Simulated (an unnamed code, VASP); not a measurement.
MgO: VASP beside the unnamed code

```xyz
24
Lattice="6.0158 0.0000 0.0000 0.0000 6.0158 0.0000 0.0000 0.0000 22.2791" Properties=species:S:1:pos:R:3 pbc="T T T"
Mg    1.5040    1.5040    4.0000
Mg    1.5040    4.5119    4.0000
Mg    4.5119    1.5040    4.0000
Mg    4.5119    4.5119    4.0000
Mg    0.0000    0.0000    6.1320
Mg    0.0000    3.0079    6.1320
Mg    3.0079    0.0000    6.1320
Mg    3.0079    3.0079    6.1320
Mg    1.5040    1.5040    8.2303
Mg    1.5040    4.5119    8.2303
Mg    4.5119    1.5040    8.2303
Mg    4.5119    4.5119    8.2303
O     0.0000    0.0000    4.0000
O     0.0000    3.0079    4.0000
O     3.0079    0.0000    4.0000
O     3.0079    3.0079    4.0000
O     1.5040    1.5040    6.1223
O     1.5040    4.5119    6.1223
O     4.5119    1.5040    6.1223
O     4.5119    4.5119    6.1223
O     0.0000    0.0000    8.2791
O     0.0000    3.0079    8.2791
O     3.0079    0.0000    8.2791
O     3.0079    3.0079    8.2791
```

Alike in both runs: task single point; functional PBE; k mesh 5 × 5 × 1; occupations gaussian, width 0.05 eV; no spin polarisation.

```csv
,VASP,unnamed code
version,VASP 6.6.1,unnamed code
potentials or method,"VASP PAW PBE potentials, release 64 (Mg, O)","scalar-relativistic, plane waves, PAW"
plane-wave cutoff (eV),520,420
valence electrons in the cell,96,192
```

The unnamed code gave:

```
gap on the k mesh at the Fermi level (eV) : 3.25
least direct gap on the mesh (eV)         : 3.25
rms of the force components (eV/Å)        : 0.140
```

**Question.** What did VASP give for the same quantities?

**Answer.** gap on the k mesh at the Fermi level (eV): 3.23; least direct gap on the mesh (eV): 3.23; rms of the force components (eV/Å): 0.147.

VASP's potentials hold 96 valence electrons a cell and the unnamed code's 192, so a difference there can come from the potentials and not from the codes. The unnamed code's warnings: xc potential rough in thin density.

Cost of the runs:

- unnamed code: 38 s of wall time on 4 threads of an Intel Xeon at 2.5 GHz (Skylake/Cascade Lake), started by `dft run input.yaml --threads 4 --pin off --max-ram 12288MiB --backend cpu --events-out ev --progress --plain --runs-dir out`.

Each run was timed once on a shared host, so it is rough. A run may also have computed things that aren't shown. The unnamed code was a development build. These times show the scale of the cost.
